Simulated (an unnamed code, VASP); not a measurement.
Sn2TeO: VASP beside the unnamed code

```
Sn Te O
1.0
     3.96324    0.00000    0.00000
    -1.98162    3.43227    0.00000
     0.00000    0.00000   14.28450
Sn Te O
4 2 2
Direct
  0.66667 0.33333 0.35232
  0.33333 0.66667 0.64768
  0.33333 0.66667 0.85232
  0.66667 0.33333 0.14768
  0.00000 0.00000 0.00000
  0.00000 0.00000 0.50000
  0.66667 0.33333 0.75000
  0.33333 0.66667 0.25000
```

Change from the starting cell: species swapped into the YSnPt2 type (P6_3/mmc, No. 194).

Alike in both runs: functional PBE; k mesh 6 × 6 × 2; occupations gaussian, width 0.1 eV; no spin polarisation.

The unnamed code relaxed the structure, and its values are those at the end. VASP's run is a single point on that final structure, the one shown.

|  | VASP | unnamed code |
| --- | --- | --- |
| version | VASP 6.6.1 | unnamed code |
| potentials or method | VASP PAW PBE potentials, release 64 (Sn_d, Te, O) | scalar-relativistic, plane waves, PAW |
| plane-wave cutoff (eV) | 520 | 420 |
| valence electrons in the cell | 80 | 100 |

```csv
,VASP,unnamed code,unnamed code less VASP
gap on the k mesh at the Fermi level (eV),none,none,-
pressure (GPa),0.0,0.0,+0.04
```

A gap of «none» marks a metal or a gap that the smearing closes. VASP's potentials hold 80 valence electrons a cell and the unnamed code's 100, so a difference there can come from the potentials and not from the codes.

Neither program's run includes spin-orbit coupling.

Cost of the runs:

|  | VASP | unnamed code |
| --- | --- | --- |
| wall time | not given | 217 s |
| run on | 1 core | 1 thread |
| processor | Intel Xeon 8259CL | Arm Neoverse V1 |
| launch command | `mpirun -np 1 vasp_std > vasp.out` | `dft run input.yaml --threads 1 --pin off --max-ram 2560MiB --backend cpu --events-out ev --progress --plain --runs-dir out` |

Each time is that of a single run on a host shared with other jobs, which can slow it. The unnamed code's time covers its whole relaxation, of 20 steps. The unnamed code was a development build.
